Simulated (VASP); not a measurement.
# PtSe2 in VASP: settings compared

PtSe2 is run at these levels: r2SCAN, PBE; tasks: single point.

Program: VASP 6.6.1. These are calculated values, not measurements. Logs are shortened: lines on timing, memory, paths and dates and some standing lists are left out, and cuts for length are marked.

### 1 The cell of the first run

The cell holds a slab with vacuum, 3 atoms: a = 3.703 Å, b = 3.703 Å, c = 30.062 Å, α = 90.00°, β = 90.00°, γ = 120.00°.

### 2 Single point, r2SCAN

File POSCAR:

```
PtSe2
1.0
    3.7027862523      0.0000000000      0.0000000000
   -1.8513931261      3.2067069593      0.0000000000
    0.0000000000      0.0000000000     30.0620632936
Pt Se
1 2
Direct
    0.0000000000      0.0000000000      0.2993806484
    0.3333333333      0.6666666667      0.3432360092
    0.6666666667      0.3333333333      0.2555252876
```

File INCAR.step1:

```
SYSTEM = PtSe2
  PREC = Accurate
  ENCUT = 520
  ISMEAR = 0
  SIGMA = 0.01
  LREAL = .FALSE.
  LASPH = .TRUE.
  NELM = 60
  LDIPOL = .TRUE.
  IDIPOL = 3
  DIPOL = 0.5 0.5 0.299
  NBANDS = 18
  GGA = PE
  ALGO = Normal
  EDIFF = 1E-4
  LWAVE = .TRUE.
  LCHARG = .FALSE.
```

File INCAR.step2:

```
SYSTEM = PtSe2
  PREC = Accurate
  ENCUT = 520
  EDIFF = 1E-6
  ISMEAR = 0
  SIGMA = 0.01
  LREAL = .FALSE.
  LASPH = .TRUE.
  NELM = 60
  ALGO = Normal
  ISIF = 2
  LWAVE = .FALSE.
  LCHARG = .FALSE.
  LDIPOL = .TRUE.
  IDIPOL = 3
  DIPOL = 0.5 0.5 0.299
  METAGGA = R2SCAN
  LMIXTAU = .TRUE.
  NBANDS = 18
  ISTART = 1
```

File KPOINTS:

```
Automatic mesh
0
G
  12 12 1
  0 0 0
```

Potentials or basis: VASP PAW PBE potentials, release 64 (Pt, Se).

Started as:

```bash
> cat potpaw_PBE.64/Pt/POTCAR potpaw_PBE.64/Se/POTCAR > POTCAR
> cp INCAR.step1 INCAR
> mpirun -np 1 vasp_std > vasp.out
> cp INCAR.step2 INCAR
> mpirun -np 1 vasp_std > vasp.out
```

OUTCAR:

```text
SYSTEM = PtSe2
   PREC = Accurate
   ENCUT = 520
   EDIFF = 1E-6
   ISMEAR = 0
   LREAL = .FALSE.
   LASPH = .TRUE.
   NELM = 60
   ISIF = 2
   METAGGA = R2SCAN
   ISTART = 1

 ion  position               nearest neighbor table
   1  0.000  0.000  0.299-   2 2.51   3 2.51   2 2.51   3 2.51   2 2.51   3 2.51
   2  0.333  0.667  0.343-   1 2.51   1 2.51   1 2.51
   3  0.667  0.333  0.256-   1 2.51   1 2.51   1 2.51

  LATTYP: Found a hexagonal cell.
 ALAT       =     3.7027862523
 C/A-ratio  =     8.1187682046

  Lattice vectors:

 A1 = (   3.7027862523,   0.0000000000,   0.0000000000)
 A2 = (  -1.8513931261,   3.2067069593,   0.0000000000)
 A3 = (   0.0000000000,   0.0000000000,  30.0620632936)

Analysis of symmetry for initial positions (statically):
=====================================================================
 Subroutine PRICEL returns:
 Original cell was already a primitive cell.

 Routine SETGRP: Setting up the symmetry group for a
 hexagonal supercell.

 Subroutine GETGRP returns: Found 12 space group operations
 (whereof  6 operations were pure point group operations)
 out of a pool of 24 trial point group operations.

The static configuration has the point symmetry C_3v.
 The point group associated with its full space group is D_3d.

Analysis of symmetry for dynamics (positions and initial velocities):
=====================================================================
 Subroutine PRICEL returns:
 Original cell was already a primitive cell.

 Routine SETGRP: Setting up the symmetry group for a
 hexagonal supercell.

 Subroutine GETGRP returns: Found 12 space group operations
 (whereof  6 operations were pure point group operations)
 out of a pool of 24 trial point group operations.

The dynamic configuration has the point symmetry C_3v.
 The point group associated with its full space group is D_3d.

 Subroutine INISYM returns: Found 12 space group operations
 (whereof  6 operations are pure point group operations),
 and found     1 'primitive' translations

----------------------------------------------------------------------------------------

                                     Primitive cell

  volume of cell :     356.9494

  direct lattice vectors                    reciprocal lattice vectors
     3.702786252  0.000000000  0.000000000     0.270066899  0.155923197  0.000000000
    -1.851393126  3.206706959  0.000000000     0.000000000  0.311846393  0.000000000
[... 86 lines left out ...]
   NFREE  =      0    steps in history (QN), initial steepest desc. (CG)
   ISIF   =      2    stress and relaxation
   ISYM   =      2    0-nonsym 1-usesym 2-fastsym
   POTIM  = 0.5000    time-step for ionic-motion
   TEBEG  =    0.0;   TEEND  =   0.0 temperature during run
   PSTRESS=    0.0 pullay stress
   NELECT =      22.0000    total number of electrons
   NUPDOWN=      -1.0000    fix difference up-down
   EMIN   =  10.00;   EMAX   =-10.00  energy-range for DOS
   EFERMI =   0.00;   METHOD = LEGACY
   ISMEAR =     0;   SIGMA  =   0.01  broadening in eV -4-tet -1-fermi 0-gaus
   EFERMI_NEDOS =   21; number of points for ismear=-14 and -15
   IALGO  =     38    algorithm
   IMIX   =      4    mixing-type and parameters
     AMIX     =   0.40;   BMIX     =  1.00
     AMIX_MAG =   1.60;   BMIX_MAG =  1.00
  volume/ion in A,a.u.               =     118.98       802.94
  Fermi-wavevector in a.u.,A,eV,Ry     =   0.646666  1.222022  5.689646  0.418177
  Thomas-Fermi vector in A             =   1.714723
   LORBIT       =      0    0 simple, 1 ext, 2 COOP (PROOUT), +10 PAW based schemes
   METAGGA = R2SCAN    functional components
   LHFCALC =     F    Hartree Fock is set to
   AEXX    =    0.0000 exact exchange contribution
   IVDW    =     0    specifies the selected vdW correction
   LEPSILON=     F    determine dielectric tensor
   LRPA    =     F    only Hartree local field effects (RPA)
 non-spin polarized calculation
 Gauss-broadening in eV      SIGMA  =   0.01
  energy-cutoff  :      520.00
  volume of cell :      356.95
 maximum number of plane-waves:      9674
 NGX is ok and might be reduce to    28
   NGX = 13   NGY = 13   NGZ =111

 number of electron      22.0000000 magnetization

 dipolmoment           0.000000      0.000000      0.000000 electrons x Angstroem

 Free energy of the ion-electron system (eV)
  ---------------------------------------------------
  ext. energy  EPLUGINS =         0.00000000
  ---------------------------------------------------
  free energy    TOTEN  =       -81.44308128 eV

  energy without entropy =      -81.44308128  energy(sigma->0) =      -81.44308128

 E-fermi :  -4.0286     XC(G=0):  -2.2369

 val. band max:       -4.0731342767   @ k =   0.0833   0.0000   0.0000
 cond. band min:      -2.4696732158   @ k =   0.2500  -0.0000   0.0000
 fundamental gap:      1.6034610609
 Fermi energy:        -4.0286049926

 k-point     1 :       0.0000    0.0000    0.0000
  band No.  band energies     occupation
      1     -18.6665      2.00000
      2     -16.7859      2.00000
      3      -9.4159      2.00000
      4      -9.3785      2.00000
      5      -9.3785      2.00000
      6      -7.1009      2.00000
[... 376 lines left out ...]
      5      -9.1581      2.00000
      6      -7.6601      2.00000
[... 10 lines left out ...]
     17       5.4904      0.00000
     18       5.6546      0.00000

------------------------ aborting loop because EDIFF is reached ----------------------------------------

 vacuum level on the upper side and lower side of the slab       (xc-potential included)        -0.004        -0.004

  FORCE on cell =-STRESS in cart. coord.  units (eV):
  Direction    XX          YY          ZZ          XY          YZ          ZX
  --------------------------------------------------------------------------------------
  -------------------------------------------------------------------------------------
  Total        0.0269362      0.0269362      0.0083175      0.0000000      0.0000000     -0.0000000
  in kB        0.1209039      0.1209039      0.0373333      0.0000000      0.0000000     -0.0000000
  external PRESSURE =       0.0930470 kB  Pullay stress =       0.0000000 kB

 VOLUME and BASIS-vectors are now :
 -----------------------------------------------------------------------------
  energy-cutoff  :      520.00
  volume of cell :      356.95
      direct lattice vectors                 reciprocal lattice vectors
     3.702786252  0.000000000  0.000000000     0.270066899  0.155923197  0.000000000
    -1.851393126  3.206706959  0.000000000     0.000000000  0.311846393  0.000000000
     0.000000000  0.000000000 30.062063294     0.000000000  0.000000000  0.033264516

 POSITION                                       TOTAL-FORCE (eV/Angst)
 -----------------------------------------------------------------------------------
      0.00000      0.00000      9.00000        -0.000000      0.000000     -0.000000
     -0.00000      2.13780     10.31838         0.000000      0.000000      0.009189
      1.85139      1.06890      7.68162        -0.000000      0.000000     -0.009189
 -----------------------------------------------------------------------------------
    total drift:                               -0.000000      0.000000      0.000031

  FREE ENERGIE OF THE ION-ELECTRON SYSTEM (eV)
  ---------------------------------------------------
  free  energy   TOTEN  =       -81.4430812753 eV

  energy  without entropy=      -81.4430812753  energy(sigma->0) =      -81.44308128

 vacuum level on the upper side and lower side of the slab         1.890         1.890
```

It took 20 min on 1 thread of Intel Xeon 8259CL, shared host; peak memory 0.53 GiB.

Results:

- Free energy: -81.4431 eV
- Largest force: 0.009 eV/Å
- Band gap on the k mesh: 1.60 eV (least direct gap 1.88 eV)

Forces in eV/Å, atoms in the order of the input:
```
Pt   0.000  0.000  0.000
Se   0.000  0.000  0.009
Se   0.000  0.000 -0.009
```

Levels at points of the mesh, in eV from the valence-band top:
```tsv
k point	band 7	band 8	band 9	band 10	band 11	band 12	band 13	band 14	band 15	band 16
(0.00, 0.00, 0.00)	-3.03	-1.32	-0.64	0.00	0.00	3.18	3.18	5.28	5.86	6.04
(0.50, 0.00, 0.00)	-2.48	-2.42	-2.06	-1.87	-1.49	2.64	2.91	5.12	6.79	8.31
```

Caveat: the PAW data sets were made with another functional, which shifts forces and pressure a little; spin-orbit coupling is left out, which moves the levels of the heavy elements.

### 3 Single point, PBE, non-collinear spin, zero start, spin-orbit coupling

File INCAR:

```
PREC = Accurate
ENCUT = 520
EDIFF = 1E-6
ISMEAR = 0
SIGMA = 0.01
LREAL = False
LASPH = True
NELM = 150
ALGO = Normal
ISIF = 2
LWAVE = False
LCHARG = False
LNONCOLLINEAR = True
MAGMOM = 0 0 0 0 0 0 0 0 0
LORBIT = 11
LSORBIT = True
GGA_COMPAT = False
LORBMOM = True
LMAXMIX = 4
LDIPOL = True
IDIPOL = 3
DIPOL = 0.5 0.5 0.299
GGA = PE
NBANDS = 35
```

File KPOINTS:

```
regular mesh
0
Gamma
  6 6 1
```

POSCAR is that of step 2.

Potentials or basis: VASP PAW PBE potentials, release 64 (Pt, Se).

Started as:

```bash
> cat potpaw_PBE.64/Pt/POTCAR potpaw_PBE.64/Se/POTCAR > POTCAR
> mpirun -np 1 vasp_ncl > vasp.out
```

OUTCAR:

```text
PREC = Accurate
   ENCUT = 520
   EDIFF = 1E-6
   ISMEAR = 0
   LREAL = False
   LASPH = True
   NELM = 150
   ISIF = 2
   LNONCOLLINEAR = True
   LORBIT = 11
   LSORBIT = True
   GGA = PE

 ion  position               nearest neighbor table
   1  0.000  0.000  0.299-   2 2.51   3 2.51   2 2.51   3 2.51   2 2.51   3 2.51
   2  0.333  0.667  0.343-   1 2.51   1 2.51   1 2.51
   3  0.667  0.333  0.256-   1 2.51   1 2.51   1 2.51

  LATTYP: Found a hexagonal cell.
 ALAT       =     3.7027862523
 C/A-ratio  =     8.1187682046

  Lattice vectors:

 A1 = (   3.7027862523,   0.0000000000,   0.0000000000)
 A2 = (  -1.8513931261,   3.2067069593,   0.0000000000)
 A3 = (   0.0000000000,   0.0000000000,  30.0620632936)

Analysis of symmetry for initial positions (statically):
=====================================================================
 Subroutine PRICEL returns:
 Original cell was already a primitive cell.

 Routine SETGRP: Setting up the symmetry group for a
 hexagonal supercell.

 Subroutine GETGRP returns: Found 12 space group operations
 (whereof  6 operations were pure point group operations)
 out of a pool of 24 trial point group operations.

The static configuration has the point symmetry C_3v.
 The point group associated with its full space group is D_3d.

Analysis of symmetry for dynamics (positions and initial velocities):
=====================================================================
 Subroutine PRICEL returns:
 Original cell was already a primitive cell.

 Routine SETGRP: Setting up the symmetry group for a
 hexagonal supercell.

 Subroutine GETGRP returns: Found 12 space group operations
 (whereof  6 operations were pure point group operations)
 out of a pool of 24 trial point group operations.

The dynamic configuration has the point symmetry C_3v.
 The point group associated with its full space group is D_3d.

Analysis of structural, dynamic, and magnetic symmetry:
=====================================================================
 Subroutine PRICEL returns:
 Original cell was already a primitive cell.

 Routine SETGRP: Setting up the symmetry group for a
[... 457 lines left out ...]
            0.000   0.000   0.000

 orbital moment (y)

 # of ion     p       d       tot
 ----------------------------------------
  1         0.000   0.000   0.000
  2         0.000  -0.000   0.000
  3         0.000  -0.000   0.000
 ----------------------------------------
            0.000  -0.000   0.000

 orbital moment (z)

 # of ion     p       d       tot
 ----------------------------------------
  1         0.000  -0.000  -0.000
  2         0.000  -0.000  -0.000
  3         0.000   0.000   0.000
 ----------------------------------------
            0.000  -0.000  -0.000

 Spin-Orbit-Coupling matrix elements

 Ion:    1  E_soc:     -0.7387230
 l=   1
     0.0000000    -0.0330695    -0.0344456
    -0.0330695     0.0000000    -0.0330695
    -0.0344456    -0.0330695     0.0000000
 l=   2
     0.0000000    -0.0198066     0.0000000    -0.0198066    -0.0664478
    -0.0198066     0.0000000    -0.0494260    -0.0242508    -0.0198066
     0.0000000    -0.0494260     0.0000000    -0.0494260     0.0000000
    -0.0198066    -0.0242508    -0.0494260     0.0000000    -0.0198066
    -0.0664478    -0.0198066     0.0000000    -0.0198066     0.0000000
 l=   3
     0.0000000     0.0000000     0.0000000     0.0000000     0.0000000     0.0000000     0.0000000
     0.0000000     0.0000000     0.0000000     0.0000000     0.0000000     0.0000000     0.0000000
     0.0000000     0.0000000     0.0000000     0.0000000     0.0000000     0.0000000     0.0000000
     0.0000000     0.0000000     0.0000000     0.0000000     0.0000000     0.0000000     0.0000000
[... 29 lines left out ...]
 l=   2
     0.0000000     0.0000011     0.0000000     0.0000011    -0.0000109
     0.0000011     0.0000000    -0.0000066    -0.0000015     0.0000011
     0.0000000    -0.0000066     0.0000000    -0.0000066     0.0000000
     0.0000011    -0.0000015    -0.0000066     0.0000000     0.0000011
    -0.0000109     0.0000011     0.0000000     0.0000011     0.0000000
 l=   3
     0.0000000     0.0000000     0.0000000     0.0000000     0.0000000     0.0000000     0.0000000
     0.0000000     0.0000000     0.0000000     0.0000000     0.0000000     0.0000000     0.0000000
     0.0000000     0.0000000     0.0000000     0.0000000     0.0000000     0.0000000     0.0000000
     0.0000000     0.0000000     0.0000000     0.0000000     0.0000000     0.0000000     0.0000000
     0.0000000     0.0000000     0.0000000     0.0000000     0.0000000     0.0000000     0.0000000
     0.0000000     0.0000000     0.0000000     0.0000000     0.0000000     0.0000000     0.0000000
     0.0000000     0.0000000     0.0000000     0.0000000     0.0000000     0.0000000     0.0000000

 total charge

# of ion       s       p       d       tot
------------------------------------------
    1        0.682   0.722   7.978   9.383
    2        1.476   2.257   0.057   3.790
    3        1.476   2.257   0.057   3.790
--------------------------------------------------
tot          3.635   5.235   8.093  16.964

 magnetization (x)

# of ion       s       p       d       tot
------------------------------------------
    1        0.000  -0.000   0.000   0.000
    2        0.000   0.000   0.000   0.000
    3        0.000   0.000   0.000   0.000
--------------------------------------------------
tot          0.000   0.000   0.000   0.000

 magnetization (y)

# of ion       s       p       d       tot
------------------------------------------
    1        0.000   0.000   0.000   0.000
    2        0.000  -0.000   0.000  -0.000
    3        0.000   0.000   0.000   0.000
--------------------------------------------------
tot          0.000   0.000   0.000   0.000

 magnetization (z)

# of ion       s       p       d       tot
------------------------------------------
    1       -0.000   0.000   0.000   0.000
    2        0.000  -0.000  -0.000  -0.000
    3       -0.000   0.000   0.000   0.000
--------------------------------------------------
tot         -0.000   0.000  -0.000  -0.000
```

stdout:

```text
POSCAR found type information on POSCAR PtSe
 POSCAR found :  2 types and       3 ions
 scaLAPACK will be used
 LDA part: xc-table for (Slater+PW92), standard interpolation
 POSCAR, INCAR and KPOINTS ok, starting setup
 FFT: planning ... GRIDC
 FFT: planning ... GRID_SOFT
 FFT: planning ... GRID
 WAVECAR not read
 entering main loop
```

It took 9.6 min on 1 thread of Intel Xeon 8259CL, shared host; peak memory 1.1 GiB.

Results:

```yaml
Free_energy: -14.6818 eV
Largest_force: 0.194 eV/Å
Net_moment: 0.00 μB per cell
Valence_electrons_inside_the_program's_atomic_spheres: Pt 9.38; Se 3.79
```

Forces on the atoms (eV/Å):
```
Pt   0.000  0.000  0.000
Se   0.000  0.000  0.194
Se   0.000  0.000 -0.194
```

Moments on the atoms (μB; x, y, z):
```
Pt  0.00 0.00 0.00
Se  0.00 0.00 0.00
Se  0.00 0.00 0.00
```
